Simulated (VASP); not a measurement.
Set up this calculation in VASP 6.6.1, as the native input.

```yaml
Task: single point
Functional: PBE
Potentials_or_basis: VASP PAW PBE potentials, release 64 (Rb_sv, Au, Se, Tl_d)
Cutoff: 400 eV
k_mesh: 3 × 4 × 3, shifted
Occupations: fermi-dirac, width 0.0913 eV
Spin: no spin polarisation
Dipole_correction: no
Further_INCAR_settings: ALGO = Normal; EDIFF = 1e-06; NBANDS = 42
```

The structure of Rb2TlAu2Se2 lies in POSCAR:

```
Rb2TlAu2Se2
1.0
    3.7240110000      4.2946590000     -0.0290170000
    3.4573040000     -4.0765700000     -0.1850430000
    0.2126740000     -0.1267580000     -6.9001020000
Rb Au Se Tl
2 2 2 1
Direct
    0.3748380000      0.6087410000      0.7510480000
    0.6318710000      0.3684340000      0.2612930000
    0.9946730000      0.0115820000      0.9956360000
    0.9863640000      0.9803510000      0.4979540000
    0.7977120000      0.2014980000      0.7370990000
    0.2080200000      0.8061580000      0.2344920000
    0.6244230000      0.8773770000      0.1152850000
```

These files were run (other wordings do the same):

INCAR

```
ALGO = Normal ; EDIFF = 1E-6
ENCUT = 400 ; GGA = PE
GGA_COMPAT = F ; ISIF = 2
ISMEAR = -1 ; LASPH = T
LCHARG = F ; LREAL = F
LWAVE = F ; NBANDS = 42
NELM = 120 ; PREC = Accurate
SIGMA = 0.0913
```

KPOINTS

```
Automatic mesh
0
Gamma
  3 4 3
  0.5 0 0
```

Potentials or basis: VASP PAW PBE potentials, release 64 (Rb_sv, Au, Se, Tl_d).

The run is started by

```sh
$ cat potpaw_PBE.64/Rb_sv/POTCAR potpaw_PBE.64/Au/POTCAR potpaw_PBE.64/Se/POTCAR potpaw_PBE.64/Tl_d/POTCAR > POTCAR
$ mpirun -np 1 vasp_std > vasp.out
```

Results of the run:

* Pressure: 15.0 GPa
* Largest force: 9.062 eV/Å
* Band gap on the k mesh: zero (an odd number of electrons rules out a gap without spin polarisation)

Caveat: the k points lie up to 0.37 Å⁻¹ apart, too coarse for converged energies and pressures of a metal; spin-orbit coupling is left out, which moves the levels of the heavy elements; forces of over 1 eV/Å act on the atoms, so gaps and moduli don't describe the material at rest.

It took 92 s on 1 thread of Intel(R) Xeon(R) Processor (Emerald Rapids), on a shared host, peak memory 0.31 GiB.
